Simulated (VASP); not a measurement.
Ir: single point with r2SCAN

Ir:

```
Ir
1.0
     0.00000    1.91502    1.91502
     1.91502    0.00000    1.91502
     1.91502    1.91502    0.00000
Ir
1
Cartesian
  0.0000 0.0000 0.0000
```

```json
{
 "Program": "VASP 6.6.1",
 "Task": "single point",
 "Functional": "r2SCAN",
 "Potentials or basis": "VASP PAW PBE potentials, release 64 (Ir)",
 "Cutoff": "550 eV",
 "k mesh": "18 × 18 × 18",
 "Occupations": "gaussian, width 0.1 eV",
 "Spin": "no spin polarisation",
 "Dipole correction": "no",
 "Further INCAR settings": "ALGO = Normal; EDIFF = 1e-06; NBANDS = 10"
}
```

* Pressure: 7.0 GPa
* Band gap on the k mesh: zero (an odd number of electrons rules out a gap without spin polarisation)

Levels at points of the mesh, in eV from the Fermi level:
```csv
k point,band 1,band 2,band 3,band 4,band 5,band 6,band 7,band 8
"(0.00, 0.00, 0.00)",-11.66,-4.09,-4.09,-4.09,-1.35,-1.35,15.04,20.95
"(0.50, 0.00, 0.00)",-8.54,-4.25,-4.25,-0.77,0.90,0.90,7.69,14.67
"(0.50, 0.50, 0.00)",-8.35,-7.76,0.81,1.54,1.54,1.74,11.13,12.32
```

It took 71 s on 1 thread of Intel Xeon 8481C, on a shared host, peak memory 0.17 GiB.

Caveat: the cell stands under pressure; the PAW data sets were made with another functional, which shifts forces and pressure a little; spin-orbit coupling is left out, which moves the levels of the heavy elements.
